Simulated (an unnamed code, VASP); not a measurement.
# AgBr in VASP and in the unnamed code

```
Ag Br
1.0
     4.09211    0.00000    0.04485
     0.00000    4.08901    0.00000
    -0.05285    0.00000    5.78464
Ag Br
2 2
Direct
  0.75057 0.75000 0.74992
  0.24943 0.25000 0.25008
  0.25012 0.25000 0.75013
  0.74988 0.75000 0.24987
```

Alike in both runs: functional r2SCAN; k mesh 8 × 8 × 6; occupations gaussian, width 0.02 eV; no spin polarisation.

The unnamed code relaxed the structure, and its values are those at the end. VASP's run is a single point on that final structure, the one shown.

```csv
,VASP,unnamed code
version,VASP 6.6.1,unnamed code
potentials or method,"VASP PAW PBE potentials, release 64 (Ag, Br), cutoff 550 eV","scalar-relativistic, plane waves, PAW"
valence electrons in the cell,36,52
```

|  | VASP | unnamed code | unnamed code less VASP |
| --- | --- | --- | --- |
| gap on the k mesh at the Fermi level (eV) | 1.24 | 1.29 | +0.047 |
| least direct gap on the mesh (eV) | 3.19 | 3.20 | +0.016 |
| pressure (GPa) | -0.1 | 0.0 | +0.06 |

VASP's potentials were made for PBE, not for r2SCAN. The functional is the same, so the differences come from potentials, cutoffs and numerics. VASP's potentials hold 36 valence electrons a cell and the unnamed code's 52, so a difference there can come from the potentials and not from the codes.

Run times:

- unnamed code: 88 s of wall time on 4 threads (processor not recorded), started by `dft run input.yaml --threads 4 --pin off --max-ram 10240MiB --backend cpu --events-out ev --progress --plain --runs-dir out`.

Each time is that of a single run on a host shared with other jobs, which can slow it. The unnamed code's time covers its whole relaxation, of 6 steps. The unnamed code was a development build. These times show the scale of the cost.
